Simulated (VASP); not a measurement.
Be2Sn:

```xyz
3
Lattice="0.0000 2.9016 2.9016 2.9016 0.0000 2.9016 2.9016 2.9016 0.0000" Properties=species:S:1:pos:R:3 pbc="T T T"
Sn    0.0000    0.0000    0.0000
Be    1.4508    1.4508    1.4508
Be    4.3523    4.3523    4.3523
```

Base run:

* Program: VASP 6.6.1
* Functional: r2SCAN
* Potentials or basis: VASP PAW PBE potentials, release 64 (Sn_d, Be)
* Cutoff: 660 eV
* k mesh: 6 × 6 × 6
* Occupations: fermi-dirac, width 0.02 eV
* Spin: no spin polarisation

Its results: band gap on the k mesh zero (bands 9 and 10 overlap by 1.37 eV); pressure -0.1 GPa.

Problem. The run is repeated on the same cell with these changes: functional from r2SCAN to PBE; cutoff from 660 eV to 600 eV. What comes out?

Solution. Band gap on the k mesh zero (bands 9 and 10 overlap by 1.26 eV); pressure 0.3 GPa.

Caveats: the structure was generated, so it needn't be the stable form of Be2Sn; spin-orbit coupling is left out, which moves the levels of the heavy elements; the PAW data sets were made with another functional, which shifts forces and pressure a little (at least some runs).

Wall-clock times with 3 atoms in the input: PBE single point, 17 s; r2SCAN single point, 68 s. They ran on one MPI rank of Intel Xeon 8481C. Launch command: `mpirun -np 1 vasp_std > vasp.out`. Each time covers all that its run computed. The hosts were shared with other jobs.
